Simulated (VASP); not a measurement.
LaBe2:

```
CELL_PARAMETERS angstrom
2.90981 0.00000 0.00000
-1.45490 2.51997 0.00000
0.00000 0.00000 6.48298
ATOMIC_POSITIONS crystal
La 0.00000 0.00000 0.00000
Be 0.00000 0.00000 0.65845
Be 0.00000 0.00000 0.34155
```

The cell was generated, and may not be a known phase.

* Program: VASP 6.6.1
* Task: relaxation of cell and atoms
* Functional: PBE
* Potentials or basis: VASP PAW PBE potentials, release 64 (La, Be)
* Cutoff: 600 eV
* k mesh: 8 × 8 × 3
* Occupations: gaussian, width 0.2 eV
* Spin: no spin polarisation

At the start: pressure 20.3 GPa; volume 15.85 Å³/atom.

Problem. Where does the relaxation end?

Solution. Over 6 steps the energy falls by 611.8 meV/atom and the volume is 20.76 Å³/atom (+31.0 %); space group P6/mmm (No. 191, to 0.1 Å) before and after.

The path:
| step | energy change (eV) | largest force (eV/Å) | pressure (GPa) | volume (Å³) |
| --- | --- | --- | --- | --- |
| 1 | 0.0000 | 2.6565 | 20.32 | 47.54 |
| 2 | -1.8134 | 0.3969 | -0.03 | 61.80 |
| 3 | -1.8136 | 0.3919 | -0.10 | 61.90 |
| 4 | -1.8285 | 0.2406 | 0.07 | 61.90 |
| 5 | -1.8340 | 0.0493 | 0.29 | 61.89 |
| 6 | -1.8355 | 0.0059 | 0.02 | 62.29 |

Final structure:
```cif
data_structure
_symmetry_space_group_name_H-M 'P 1'
_symmetry_Int_Tables_number 1
_cell_length_a 2.9784
_cell_length_b 2.9784
_cell_length_c 8.1084
_cell_angle_alpha 90.000
_cell_angle_beta 90.000
_cell_angle_gamma 120.000
_cell_volume 62.29
loop_
_atom_site_label
_atom_site_type_symbol
_atom_site_fract_x
_atom_site_fract_y
_atom_site_fract_z
_atom_site_occupancy
La1 La 0.00000 0.00000 0.00000 1
Be1 Be 0.00000 0.00000 0.63284 1
Be2 Be 0.00000 0.00000 0.36716 1
```

Caveat: the volume moved by over 15 % at a fixed basis, so the end points are rough.

Run time: the PBE cell relaxation behind this (3 atoms in its input) took 2.8 min of wall time on one MPI rank of Intel Xeon 8481C. The command was `mpirun -np 1 vasp_std > vasp.out`. The host was shared with other jobs, which can slow a run.
